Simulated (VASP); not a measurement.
# Re (Pm-3m) in VASP: notebook

Re is run at these levels: PBE; tasks: single point.

Program: VASP 6.6.1. These are calculated values, not measurements. Logs are shortened: lines on timing, memory, paths and dates and some standing lists are left out, and cuts for length are marked.

## Step 1: The cell of the first run

It takes space group Pm-3m (No. 221, cubic). The conventional cell has a = 2.528 Å, b = 2.528 Å, c = 2.528 Å, α = 90.00°, β = 90.00°, γ = 90.00°. Re (site symmetry m-3m) has 6 Re at 2.53 Å within 3.3 Å.

## Step 2: Single point, PBE (volume scaled by 0.9405)

Input file INCAR:

```
SYSTEM = Re
PREC = Accurate
ENCUT = 520
EDIFF = 1E-6
ISMEAR = -1
SIGMA = 0.08
LREAL = .False.
LASPH = .True.
NELM = 60
ALGO = Normal
ISIF = 2
LWAVE = .False.
LCHARG = .False.
GGA = PE
NBANDS = 10
```

Input file KPOINTS:

```
Automatic mesh
0
Gamma
  12 12 12
  0 0 0
```

Input file POSCAR:

```
Re
1.0
    2.5280573884      0.0000000000      0.0000000000
    0.0000000000      2.5280573884      0.0000000000
    0.0000000000      0.0000000000      2.5280573884
Re
1
Direct
    0.0000000000      0.0000000000      0.0000000000
```

Potentials or basis: VASP PAW PBE potentials, release 64 (Re).

The run is started by

```
$ cat potpaw_PBE.64/Re/POTCAR > POTCAR
$ mpirun -np 1 vasp_std > vasp.out
```

OUTCAR:

```text
SYSTEM = Re
   PREC = Accurate
   ENCUT = 520
   EDIFF = 1E-6
   ISMEAR = -1
   LREAL = .False.
   LASPH = .True.
   NELM = 60
   ISIF = 2
   GGA = PE

 ion  position               nearest neighbor table
   1  0.000  0.000  0.000-

  LATTYP: Found a simple cubic cell.
 ALAT       =     2.5280573884

  Lattice vectors:

 A1 = (   2.5280573884,   0.0000000000,   0.0000000000)
 A2 = (   0.0000000000,   2.5280573884,   0.0000000000)
 A3 = (   0.0000000000,   0.0000000000,   2.5280573884)

Analysis of symmetry for initial positions (statically):
=====================================================================
 Subroutine PRICEL returns:
 Original cell was already a primitive cell.

 Routine SETGRP: Setting up the symmetry group for a
 simple cubic supercell.

 Subroutine GETGRP returns: Found 48 space group operations
 (whereof 48 operations were pure point group operations)
 out of a pool of 48 trial point group operations.

The static configuration has the point symmetry O_h .

Analysis of symmetry for dynamics (positions and initial velocities):
=====================================================================
 Subroutine PRICEL returns:
 Original cell was already a primitive cell.

 Routine SETGRP: Setting up the symmetry group for a
 simple cubic supercell.

 Subroutine GETGRP returns: Found 48 space group operations
 (whereof 48 operations were pure point group operations)
 out of a pool of 48 trial point group operations.

The dynamic configuration has the point symmetry O_h .

 Subroutine INISYM returns: Found 48 space group operations
 (whereof 48 operations are pure point group operations),
 and found     1 'primitive' translations

----------------------------------------------------------------------------------------

                                     Primitive cell

  volume of cell :      16.1570

  direct lattice vectors                    reciprocal lattice vectors
     2.528057388  0.000000000  0.000000000     0.395560641  0.000000000  0.000000000
     0.000000000  2.528057388  0.000000000     0.000000000  0.395560641  0.000000000
     0.000000000  0.000000000  2.528057388     0.000000000  0.000000000  0.395560641

  length of vectors
     2.528057388  2.528057388  2.528057388     0.395560641  0.395560641  0.395560641

  position of ions in fractional coordinates (direct lattice)
     0.000000000  0.000000000  0.000000000

  ion indices of the primitive-cell ions
   primitive index   ion index
                 1           1

----------------------------------------------------------------------------------------

 KPOINTS: Automatic mesh

Automatic generation of k-mesh.
 Grid dimensions read from file:
 generate k-points for:   12   12   12

 Generating k-lattice:

  Cartesian coordinates                     Fractional coordinates (reciprocal lattice)
     0.032963387  0.000000000  0.000000000     0.083333333  0.000000000  0.000000000
     0.000000000  0.032963387  0.000000000     0.000000000  0.083333333  0.000000000
     0.000000000  0.000000000  0.032963387     0.000000000  0.000000000  0.083333333

  Length of vectors
     0.032963387  0.032963387  0.032963387

  Shift w.r.t. Gamma in fractional coordinates (k-lattice)
     0.000000000  0.000000000  0.000000000

 Subroutine IBZKPT returns following result:
 ===========================================

 Found     84 irreducible k-points:

 Following reciprocal coordinates:
            Coordinates               Weight
  0.000000  0.000000  0.000000      1.000000
  0.083333  0.000000  0.000000      6.000000
  0.166667  0.000000  0.000000      6.000000
  0.250000  0.000000  0.000000      6.000000
  0.333333  0.000000  0.000000      6.000000
  0.416667  0.000000  0.000000      6.000000
[... 16 lines left out ...]
  0.333333  0.333333  0.000000     12.000000
  0.416667  0.333333  0.000000     24.000000
 [... further k-points ...]
   k-points           NKPTS =     84   k-points in BZ     NKDIM =     84   number of bands    NBANDS=     10
   number of dos      NEDOS =    301   number of ions     NIONS =      1
   total plane-waves  NPLWV =   8000
   dimension x,y,z NGX =    20 NGY =   20 NGZ =   20
   dimension x,y,z NGXF=    40 NGYF=   40 NGZF=   40
   ions per type =               1
   NGX,Y,Z   is equivalent  to a cutoff of  13.15, 13.15, 13.15 a.u.
   NGXF,Y,Z  is equivalent  to a cutoff of  26.30, 26.30, 26.30 a.u.
 SYSTEM =  Re
   PREC   = accura    normal or accurate (medium, high low for compatibility)
   ISTART =      0    job   : 0-new  1-cont  2-samecut
   ICHARG =      2    charge: 1-file 2-atom 10-const
   ISPIN  =      1    spin polarized calculation?
   LNONCOLLINEAR =      F non collinear calculations
   LSORBIT =      F    spin-orbit coupling
   LASPH  =      T    aspherical Exc in radial PAW
   ENCUT  =  520.0 eV  38.22 Ry    6.18 a.u.   4.70  4.70  4.70*2*pi/ulx,y,z
   NELM   =     60;   NELMIN=  2; NELMDL= -5     # of ELM steps
   EDIFF  = 0.1E-05   stopping-criterion for ELM
   LREAL  =      F    real-space projection
   EDIFFG = 0.1E-04   stopping-criterion for IOM
   NSW    =      0    number of steps for IOM
   IBRION =     -1    ionic relax: 0-MD 1-quasi-New 2-CG
   NFREE  =      0    steps in history (QN), initial steepest desc. (CG)
   ISIF   =      2    stress and relaxation
   ISYM   =      2    0-nonsym 1-usesym 2-fastsym
   POTIM  = 0.5000    time-step for ionic-motion
   TEBEG  =    0.0;   TEEND  =   0.0 temperature during run
   PSTRESS=    0.0 pullay stress
   NELECT =       7.0000    total number of electrons
   NUPDOWN=      -1.0000    fix difference up-down
   EMIN   =  10.00;   EMAX   =-10.00  energy-range for DOS
   EFERMI =   0.00;   METHOD = LEGACY
   ISMEAR =    -1;   SIGMA  =   0.08  broadening in eV -4-tet -1-fermi 0-gaus
   EFERMI_NEDOS =   21; number of points for ismear=-14 and -15
   IALGO  =     38    algorithm
   IMIX   =      4    mixing-type and parameters
     AMIX     =   0.40;   BMIX     =  1.00
     AMIX_MAG =   1.60;   BMIX_MAG =  1.00
  volume/ion in A,a.u.               =      16.16       109.03
  Fermi-wavevector in a.u.,A,eV,Ry     =   1.238760  2.340917 20.878506  1.534527
  Thomas-Fermi vector in A             =   2.373272
   LORBIT       =      0    0 simple, 1 ext, 2 COOP (PROOUT), +10 PAW based schemes
   GGA     = PE    functional components
   LHFCALC =     F    Hartree Fock is set to
   AEXX    =    0.0000 exact exchange contribution
   IVDW    =     0    specifies the selected vdW correction
   LEPSILON=     F    determine dielectric tensor
   LRPA    =     F    only Hartree local field effects (RPA)
 non-spin polarized calculation
  energy-cutoff  :      520.00
  volume of cell :       16.16
 maximum number of plane-waves:       461
 NGX is ok and might be reduce to    20
   NGX =  9   NGY =  9   NGZ =  9

 number of electron       6.9999998 magnetization

 Free energy of the ion-electron system (eV)
  ---------------------------------------------------
  ext. energy  EPLUGINS =         0.00000000
  ---------------------------------------------------
  free energy    TOTEN  =       -11.01568297 eV

  energy without entropy =      -10.98863555  energy(sigma->0) =      -11.00215926

 E-fermi :   7.3164     XC(G=0): -13.0558

 val. band max:        7.3094173236   @ k =   0.5000   0.4167   0.0833
 cond. band min:       7.3821170742   @ k =   0.4167   0.3333   0.0833
 fundamental gap:      0.0726997506
 Fermi energy:         7.3164335994

 k-point     1 :       0.0000    0.0000    0.0000
  band No.  band energies     occupation
      1      -2.2612      2.00000
      2       1.5999      2.00000
      3       1.5999      2.00000
      4      11.1485      0.00000
      5      11.1485      0.00000
      6      11.1485      0.00000
      7      23.1428      0.00000
      8      23.1428      0.00000
      9      23.1428      0.00000
     10      29.3957      0.00000

 k-point     2 :       0.0833    0.0000    0.0000
  band No.  band energies     occupation
      1      -2.0201      2.00000
      2       1.6603      2.00000
      3       1.8669      2.00000
      4      10.7764      0.00000
      5      10.7764      0.00000
      6      11.1756      0.00000
      7      21.8605      0.00000
      8      23.6553      0.00000
      9      23.6553      0.00000
     10      30.2880      0.00000

 k-point     3 :       0.1667    0.0000    0.0000
  band No.  band energies     occupation
      1      -1.3830      2.00000
      2       1.8295      2.00000
      3       2.6649      2.00000
      4       9.8818      0.00000
      5       9.8818      0.00000
      6      11.2504      0.00000
      7      19.5985      0.00000
      8      24.9464      0.00000
      9      24.9464      0.00000
     10      27.9535      0.00000

 k-point     4 :       0.2500    0.0000    0.0000
  band No.  band energies     occupation
      1      -0.5440      2.00000
      2       2.0715      2.00000
      3       3.8964      2.00000
      4       8.8552      0.00000
      5       8.8552      0.00000
      6      11.3541      0.00000
      7      17.5954      0.00000
      8      25.7229      0.00000
      9      26.5712      0.00000
     10      26.5712      0.00000
[... 222 lines left out ...]
 k-point    22 :       0.5000    0.2500    0.0000
  band No.  band energies     occupation
      1       2.3523      2.00000
      2       2.5137      2.00000
      3       5.7265      2.00000
      4       7.5760      0.07508
      5       9.5418      0.00000
      6      10.4890      0.00000
      7      16.1179      0.00000
      8      24.4538      0.00000
      9      24.6266      0.00000
     10      26.8040      0.00000

 k-point    23 :       0.3333    0.3333    0.0000
  band No.  band energies     occupation
      1       1.7166      2.00000
      2       2.7414      2.00000
      3       7.6184      0.04488
      4       8.3186      0.00001
      5       8.3893      0.00000
      6       8.6655      0.00000
      7      17.6372      0.00000
      8      21.0834      0.00000
      9      25.9252      0.00000
     10      31.5736      0.00000

 k-point    24 :       0.4167    0.3333    0.0000
  band No.  band energies     occupation
      1       1.4720      2.00000
      2       2.8154      2.00000
      3       7.9625      0.00062
      4       8.0725      0.00016
      5       8.6782      0.00000
      6      10.2446      0.00000
      7      16.4516      0.00000
      8      21.9158      0.00000
      9      24.9556      0.00000
     10      29.1525      0.00000

 [... further k-points ...]

------------------------ aborting loop because EDIFF is reached ----------------------------------------

  FORCE on cell =-STRESS in cart. coord.  units (eV):
  Direction    XX          YY          ZZ          XY          YZ          ZX
  --------------------------------------------------------------------------------------
  -------------------------------------------------------------------------------------
  Total        1.7242542      1.7242542      1.7242542      0.0000000      0.0000000      0.0000000
  in kB      170.9822724    170.9822724    170.9822724      0.0000000      0.0000000      0.0000000
  external PRESSURE =     170.9822724 kB  Pullay stress =       0.0000000 kB

 VOLUME and BASIS-vectors are now :
 -----------------------------------------------------------------------------
  energy-cutoff  :      520.00
  volume of cell :       16.16
      direct lattice vectors                 reciprocal lattice vectors
     2.528057388  0.000000000  0.000000000     0.395560641  0.000000000  0.000000000
     0.000000000  2.528057388  0.000000000     0.000000000  0.395560641  0.000000000
     0.000000000  0.000000000  2.528057388     0.000000000  0.000000000  0.395560641

 POSITION                                       TOTAL-FORCE (eV/Angst)
 -----------------------------------------------------------------------------------
      0.00000      0.00000      0.00000         0.000000      0.000000      0.000000
 -----------------------------------------------------------------------------------
    total drift:                                0.000000      0.000000      0.000000

  FREE ENERGIE OF THE ION-ELECTRON SYSTEM (eV)
  ---------------------------------------------------
  free  energy   TOTEN  =       -11.0156829650 eV

  energy  without entropy=      -10.9886355537  energy(sigma->0) =      -11.00215926
```

Run time: 6.7 s. Hardware: 1 thread of Intel Xeon Platinum 8488C (Sapphire Rapids), shared host; peak memory 0.13 GiB.

Results:

- Free energy: -11.0157 eV
- Pressure: 17.1 GPa

Levels at points of the mesh, in eV from the Fermi level:
| k point | band 1 | band 2 | band 3 | band 4 | band 5 | band 6 |
| --- | --- | --- | --- | --- | --- | --- |
| (0.00, 0.00, 0.00) | -9.58 | -5.72 | -5.72 | 3.83 | 3.83 | 3.83 |
| (0.50, 0.00, 0.00) | -6.04 | -4.72 | -1.08 | -0.12 | -0.12 | 4.25 |
| (0.50, 0.50, 0.00) | -6.84 | -4.04 | 0.67 | 0.67 | 4.92 | 4.92 |
| (0.50, 0.50, 0.50) | -5.14 | -5.14 | -5.14 | 6.97 | 6.97 | 7.78 |

Caveat: spin-orbit coupling is left out, which moves the levels of the heavy elements.

(Continued in part 2 of 2.)
